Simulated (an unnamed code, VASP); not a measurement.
# ScGa3Te in VASP and in the unnamed code

```xyz
5
Lattice="5.2704 0.0000 0.0000 0.0000 5.2704 0.0000 0.0000 0.0000 5.2704" Properties=species:S:1:pos:R:3 pbc="T T T"
Sc    0.0000    0.0000    0.0000
Ga    2.6352    2.6352    0.0000
Ga    2.6352    0.0000    2.6352
Ga    0.0000    2.6352    2.6352
Te    2.6352    2.6352    2.6352
```

Change from the starting cell: species swapped into the Tb3AlN type (Pm-3m, No. 221).

Alike in both runs: task relaxation of cell and atoms; functional PBE; k mesh 8 × 8 × 8; occupations gaussian, width 0.1 eV; no spin polarisation.

|  | VASP | unnamed code |
| --- | --- | --- |
| version | VASP 6.6.1 | unnamed code |
| potentials or method | VASP PAW PBE potentials, release 64 (Sc_sv, Ga_d, Te) | scalar-relativistic, plane waves, PAW |
| plane-wave cutoff (eV) | 600 | 420 |
| valence electrons in the cell | 56 | 66 |

```tsv
	VASP	unnamed code	unnamed code less VASP
gap on the k mesh at the Fermi level, each at its own relaxed structure (eV)	none	none	-
relaxed volume (Å³/atom)	30.71	30.61	-0.097
relaxed length of the cell vector where the two differ most in proportion (Å)	5.355	5.349	-0.0056
```

A gap of «none» marks a metal or a gap that the smearing closes. VASP's potentials hold 56 valence electrons a cell and the unnamed code's 66, so a difference there can come from the potentials and not from the codes.

Neither program's run includes spin-orbit coupling.

Run times:

|  | VASP | unnamed code |
| --- | --- | --- |
| wall time | not given | 59 s |
| run on | 1 core | 1 thread |
| processor | Intel Xeon Platinum 8559C (Emerald Rapids) | Arm Neoverse V1 |
| launch command | `mpirun -np 1 vasp_std > vasp.out` | `dft run input.yaml --threads 1 --pin off --max-ram 2560MiB --backend cpu --events-out ev --progress --plain --runs-dir out` |

Each time is that of a single run on a shared host, so it is rough. The unnamed code's time covers its whole relaxation, of 4 steps. The unnamed code was a development build.
